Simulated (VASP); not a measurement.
# Ti3O2 (R-3c) in VASP: single point with PBEsol

Aim: the single point of Ti3O2 with PBEsol.

All numbers are computed with VASP 6.6.1; they aren't measurements. Logs are shortened: lines on timing, memory, paths and dates and some standing lists are left out, and cuts for length are marked.

### 1 The cell of the first run

The structure is trigonal, space group R-3c (No. 167). The conventional cell has a = 5.102 Å, b = 5.102 Å, c = 14.861 Å, α = 90.00°, β = 90.00°, γ = 120.00°. Ti (site symmetry 2) has 4 O at 2.07 to 2.13 Å within 2.7 Å. O (site symmetry 3) has 6 Ti at 2.07 to 2.13 Å and 1 O at 2.60 Å within 2.7 Å.

### 2 Single point, PBEsol

The input, INCAR:

```
ALGO = Normal ; EDIFF = 1E-6
ENCUT = 520 ; GGA = PS
ISIF = 2 ; ISMEAR = 0
KPAR = 4 ; LASPH = T
LCHARG = F ; LREAL = F
LWAVE = F ; NBANDS = 59
NELM = 60 ; PREC = Accurate
SIGMA = 0.05
```

The input, KPOINTS:

```
k-points
0
Gamma
  12 12 12
```

The input, POSCAR:

```
Ti3O2
1.0
    2.5510662900      1.4728588100      4.9537952100
   -2.5510662900      1.4728588100      4.9537952100
    0.0000000000     -2.9457176200      4.9537952100
Ti O
6 4
Direct
    0.4191999400      0.0808000600      0.7500000000
    0.0808000600      0.7500000000      0.4191999400
    0.7500000000      0.4191999400      0.0808000600
    0.2500000000      0.5808000600      0.9191999400
    0.9191999400      0.2500000000      0.5808000600
    0.5808000600      0.9191999400      0.2500000000
    0.3374609500      0.3374609500      0.3374609500
    0.1625390500      0.1625390500      0.1625390500
    0.8374609500      0.8374609500      0.8374609500
    0.6625390500      0.6625390500      0.6625390500
```

Potentials or basis: VASP PAW PBE potentials, release 64 (Ti_sv, O).

Command:

```bash
> cat potpaw_PBE.64/Ti_sv/POTCAR potpaw_PBE.64/O/POTCAR > POTCAR
> mpirun -np 4 vasp_std > vasp.out
```

OUTCAR:

```text
EDIFF = 1E-6
   ENCUT = 520
   GGA = PS
   ISIF = 2
   ISMEAR = 0
   LASPH = T
   LREAL = F
   NELM = 60
   PREC = Accurate

 ion  position               nearest neighbor table
   1  0.419  0.081  0.750-   7 2.07   8 2.07   9 2.13  10 2.13
   2  0.081  0.750  0.419-   7 2.07   8 2.07   9 2.13  10 2.13
   3  0.750  0.419  0.081-   8 2.07   7 2.07   9 2.13  10 2.13
   4  0.250  0.581  0.919-   9 2.07  10 2.07   7 2.13   8 2.13
   5  0.919  0.250  0.581-  10 2.07   9 2.07   7 2.13   8 2.13
   6  0.581  0.919  0.250-   9 2.07  10 2.07   7 2.13   8 2.13
   7  0.337  0.337  0.337-   2 2.07   1 2.07   3 2.07   6 2.13   5 2.13   4 2.13
   8  0.163  0.163  0.163-   3 2.07   1 2.07   2 2.07   6 2.13   5 2.13   4 2.13
   9  0.837  0.837  0.837-   4 2.07   6 2.07   5 2.07   1 2.13   3 2.13   2 2.13
  10  0.663  0.663  0.663-   5 2.07   6 2.07   4 2.07   1 2.13   3 2.13   2 2.13

  LATTYP: Found a trigonal (rhomboedric) cell.
 ALAT       =     5.7634485573
 COS(alpha) =     0.6081601138

  Lattice vectors:

 A1 = (   2.5510662900,   1.4728588100,   4.9537952100)
 A2 = (  -2.5510662900,   1.4728588100,   4.9537952100)
 A3 = (   0.0000000000,  -2.9457176200,   4.9537952100)

Analysis of symmetry for initial positions (statically):
=====================================================================
 Subroutine PRICEL returns:
 Original cell was already a primitive cell.

 Routine SETGRP: Setting up the symmetry group for a
 trigonal (rhombohedral) supercell.

 Subroutine GETGRP returns: Found 12 space group operations
 (whereof  6 operations were pure point group operations)
 out of a pool of 12 trial point group operations.

The static configuration has the point symmetry S_6 .
 The point group associated with its full space group is D_3d.

Analysis of symmetry for dynamics (positions and initial velocities):
=====================================================================
 Subroutine PRICEL returns:
 Original cell was already a primitive cell.

 Routine SETGRP: Setting up the symmetry group for a
 trigonal (rhombohedral) supercell.

 Subroutine GETGRP returns: Found 12 space group operations
 (whereof  6 operations were pure point group operations)
 out of a pool of 12 trial point group operations.

The dynamic configuration has the point symmetry S_6 .
 The point group associated with its full space group is D_3d.

 Subroutine INISYM returns: Found 12 space group operations
 (whereof  6 operations are pure point group operations),
 and found     1 'primitive' translations

----------------------------------------------------------------------------------------

                                     Primitive cell

  volume of cell :     111.6792

  direct lattice vectors                    reciprocal lattice vectors
     2.551066290  1.472858810  4.953795210     0.195996475  0.113158617  0.067288477
    -2.551066290  1.472858810  4.953795210    -0.195996475  0.113158617  0.067288477
     0.000000000 -2.945717620  4.953795210     0.000000000 -0.226317235  0.067288477

  length of vectors
     5.763448557  5.763448557  5.763448558     0.236108513  0.236108513  0.236108513

  position of ions in fractional coordinates (direct lattice)
     0.419199940  0.080800060  0.750000000
     0.080800060  0.750000000  0.419199940
     0.750000000  0.419199940  0.080800060
     0.250000000  0.580800060  0.919199940
     0.919199940  0.250000000  0.580800060
     0.580800060  0.919199940  0.250000000
     0.337460950  0.337460950  0.337460950
     0.162539050  0.162539050  0.162539050
     0.837460950  0.837460950  0.837460950
     0.662539050  0.662539050  0.662539050

  ion indices of the primitive-cell ions
   primitive index   ion index
                 1           1
                 2           2
                 3           3
                 4           4
                 5           5
                 6           6
                 7           7
                 8           8
                 9           9
                10          10

----------------------------------------------------------------------------------------

 KPOINTS: k-points

Automatic generation of k-mesh.
 Grid dimensions read from file:
 generate k-points for:   12   12   12

 Generating k-lattice:

  Cartesian coordinates                     Fractional coordinates (reciprocal lattice)
     0.016333040  0.009429885  0.005607373     0.083333333  0.000000000  0.000000000
    -0.016333040  0.009429885  0.005607373     0.000000000  0.083333333  0.000000000
     0.000000000 -0.018859770  0.005607373     0.000000000  0.000000000  0.083333333

  Length of vectors
     0.019675709  0.019675709  0.019675709

  Shift w.r.t. Gamma in fractional coordinates (k-lattice)
     0.000000000  0.000000000  0.000000000

 Subroutine IBZKPT returns following result:
 ===========================================

 Found    189 irreducible k-points:

 Following reciprocal coordinates:
            Coordinates               Weight
  0.000000  0.000000  0.000000      1.000000
  0.083333  0.000000  0.000000      6.000000
  0.166667  0.000000 -0.000000      6.000000
  0.250000  0.000000  0.000000      6.000000
  0.333333  0.000000  0.000000      6.000000
  0.416667  0.000000  0.000000      6.000000
[... 16 lines left out ...]
  0.500000  0.166667  0.000000     12.000000
 -0.416667  0.166667 -0.000000     12.000000
 [... further k-points ...]
   k-points           NKPTS =    189   k-points in BZ     NKDIM =    189   number of bands    NBANDS=     59
   number of dos      NEDOS =    301   number of ions     NIONS =     10
   total plane-waves  NPLWV = 110592
   dimension x,y,z NGX =    48 NGY =   48 NGZ =   48
   dimension x,y,z NGXF=    96 NGYF=   96 NGZF=   96
   ions per type =               6   4
   NGX,Y,Z   is equivalent  to a cutoff of  13.85, 13.85, 13.85 a.u.
   NGXF,Y,Z  is equivalent  to a cutoff of  27.69, 27.69, 27.69 a.u.
 SYSTEM =  unknown system
   PREC   = accura    normal or accurate (medium, high low for compatibility)
   ISTART =      0    job   : 0-new  1-cont  2-samecut
   ICHARG =      2    charge: 1-file 2-atom 10-const
   ISPIN  =      1    spin polarized calculation?
   LNONCOLLINEAR =      F non collinear calculations
   LSORBIT =      F    spin-orbit coupling
   LASPH  =      T    aspherical Exc in radial PAW
   ENCUT  =  520.0 eV  38.22 Ry    6.18 a.u.  10.72 10.72 10.72*2*pi/ulx,y,z
   NELM   =     60;   NELMIN=  2; NELMDL= -5     # of ELM steps
   EDIFF  = 0.1E-05   stopping-criterion for ELM
   LREAL  =      F    real-space projection
   EDIFFG = 0.1E-04   stopping-criterion for IOM
   NSW    =      0    number of steps for IOM
   IBRION =     -1    ionic relax: 0-MD 1-quasi-New 2-CG
   NFREE  =      0    steps in history (QN), initial steepest desc. (CG)
   ISIF   =      2    stress and relaxation
   ISYM   =      2    0-nonsym 1-usesym 2-fastsym
   POTIM  = 0.5000    time-step for ionic-motion
   TEBEG  =    0.0;   TEEND  =   0.0 temperature during run
   PSTRESS=    0.0 pullay stress
   NELECT =      96.0000    total number of electrons
   NUPDOWN=      -1.0000    fix difference up-down
   EMIN   =  10.00;   EMAX   =-10.00  energy-range for DOS
   EFERMI =   0.00;   METHOD = LEGACY
   ISMEAR =     0;   SIGMA  =   0.05  broadening in eV -4-tet -1-fermi 0-gaus
   EFERMI_NEDOS =   21; number of points for ismear=-14 and -15
   IALGO  =     38    algorithm
   IMIX   =      4    mixing-type and parameters
     AMIX     =   0.40;   BMIX     =  1.00
     AMIX_MAG =   1.60;   BMIX_MAG =  1.00
  volume/ion in A,a.u.               =      11.17        75.36
  Fermi-wavevector in a.u.,A,eV,Ry     =   1.556591  2.941531 32.966585  2.422976
  Thomas-Fermi vector in A             =   2.660365
   LORBIT       =      0    0 simple, 1 ext, 2 COOP (PROOUT), +10 PAW based schemes
   GGA     = PS    functional components
   LHFCALC =     F    Hartree Fock is set to
   AEXX    =    0.0000 exact exchange contribution
   IVDW    =     0    specifies the selected vdW correction
   LEPSILON=     F    determine dielectric tensor
   LRPA    =     F    only Hartree local field effects (RPA)
 non-spin polarized calculation
 Gauss-broadening in eV      SIGMA  =   0.05
  energy-cutoff  :      520.00
  volume of cell :      111.68
 maximum number of plane-waves:      3040
 NGX is ok and might be reduce to    48

 number of electron      96.0000005 magnetization

 Free energy of the ion-electron system (eV)
  ---------------------------------------------------
  ext. energy  EPLUGINS =         0.00000000
  ---------------------------------------------------
  free energy    TOTEN  =       -92.97893912 eV

  energy without entropy =      -92.97531505  energy(sigma->0) =      -92.97712709

 E-fermi :  10.2777     XC(G=0): -12.6708

 val. band max:       10.2754122288   @ k =   0.1667   0.0833   0.0000
 cond. band min:      10.2788794922   @ k =   0.4167   0.3333  -0.0000
 fundamental gap:      0.0034672634
 Fermi energy:        10.2777159373

 k-point     1 :       0.0000    0.0000    0.0000
  band No.  band energies     occupation
      1     -46.8369      2.00000
      2     -46.7389      2.00000
      3     -46.7004      2.00000
      4     -46.7004      2.00000
      5     -46.6957      2.00000
      6     -46.6957      2.00000
[... 51 lines left out ...]
     58      12.3778      0.00000
     59      12.4072      0.00000

 k-point     2 :       0.0833    0.0000    0.0000
  band No.  band energies     occupation
      1     -46.8344      2.00000
      2     -46.7378      2.00000
      3     -46.7028      2.00000
      4     -46.7016      2.00000
      5     -46.6960      2.00000
      6     -46.6953      2.00000
[... 51 lines left out ...]
     58      12.4597      0.00000
     59      12.4872      0.00000

 k-point     3 :       0.1667    0.0000   -0.0000
  band No.  band energies     occupation
      1     -46.8272      2.00000
      2     -46.7347      2.00000
      3     -46.7094      2.00000
      4     -46.7041      2.00000
      5     -46.6975      2.00000
      6     -46.6952      2.00000
[... 1238 lines left out ...]
      5     -46.7094      2.00000
      6     -46.7000      2.00000
[... 51 lines left out ...]
     58      12.5497      0.00000
     59      12.6217      0.00000

 k-point    24 :      -0.4167    0.1667   -0.0000
  band No.  band energies     occupation
      1     -46.7659      2.00000
      2     -46.7579      2.00000
      3     -46.7185      2.00000
      4     -46.7133      2.00000
      5     -46.7082      2.00000
      6     -46.7052      2.00000
[... 51 lines left out ...]
     58      12.4332      0.00000
     59      12.4775      0.00000

 [... further k-points ...]

------------------------ aborting loop because EDIFF is reached ----------------------------------------

  FORCE on cell =-STRESS in cart. coord.  units (eV):
  Direction    XX          YY          ZZ          XY          YZ          ZX
  --------------------------------------------------------------------------------------
  -------------------------------------------------------------------------------------
  Total       -3.6215963     -3.6215963     -3.6788314      0.0000000     -0.0000000     -0.0000000
  in kB      -51.9563298    -51.9563298    -52.7774387      0.0000000     -0.0000000     -0.0000000
  external PRESSURE =     -52.2300328 kB  Pullay stress =       0.0000000 kB

 VOLUME and BASIS-vectors are now :
 -----------------------------------------------------------------------------
  energy-cutoff  :      520.00
  volume of cell :      111.68
      direct lattice vectors                 reciprocal lattice vectors
     2.551066290  1.472858810  4.953795210     0.195996475  0.113158617  0.067288477
    -2.551066290  1.472858810  4.953795210    -0.195996475  0.113158617  0.067288477
     0.000000000 -2.945717620  4.953795210     0.000000000 -0.226317235  0.067288477

 POSITION                                       TOTAL-FORCE (eV/Angst)
 -----------------------------------------------------------------------------------
      0.86328     -1.47286      6.19224         0.152281     -0.000000     -0.000000
     -1.70717     -0.01119      6.19224        -0.076141     -0.131880     -0.000000
      0.84389      1.48405      6.19224        -0.076141      0.131880     -0.000000
     -0.84389     -1.48405      8.66914         0.076141     -0.131880     -0.000000
      1.70717      0.01119      8.66914         0.076141      0.131880     -0.000000
     -0.86328      1.47286      8.66914        -0.152281     -0.000000     -0.000000
      0.00000      0.00000      5.01514        -0.000000      0.000000      0.041332
      0.00000      0.00000      2.41556        -0.000000      0.000000     -0.041332
      0.00000      0.00000     12.44583        -0.000000      0.000000      0.041332
      0.00000      0.00000      9.84625        -0.000000     -0.000000     -0.041332
 -----------------------------------------------------------------------------------
    total drift:                                0.000000     -0.000000     -0.000000

  FREE ENERGIE OF THE ION-ELECTRON SYSTEM (eV)
  ---------------------------------------------------
  free  energy   TOTEN  =       -92.9789391250 eV

  energy  without entropy=      -92.9753150474  energy(sigma->0) =      -92.97712709
```

Run time: 7.8 min. Hardware: 4 MPI ranks of Intel Xeon Platinum 8175M at 2.50GHz (Skylake/Cascade Lake), shared host; peak memory 0.95 GiB.

What came out:

* Free energy: -92.9789 eV
* Pressure: -5.2 GPa
* Largest force: 0.152 eV/Å
* Band gap on the k mesh: zero (bands 48 and 49 overlap by 0.39 eV)

Forces on the atoms (eV/Å):
```
Ti   0.152  0.000  0.000
Ti  -0.076 -0.132  0.000
Ti  -0.076  0.132  0.000
Ti   0.076 -0.132  0.000
Ti   0.076  0.132  0.000
Ti  -0.152  0.000  0.000
O    0.000  0.000  0.041
O    0.000  0.000 -0.041
O    0.000  0.000  0.041
O    0.000  0.000 -0.041
```

Caveat: the cell stands under tension; the PAW data sets were made with another functional, which shifts forces and pressure a little.
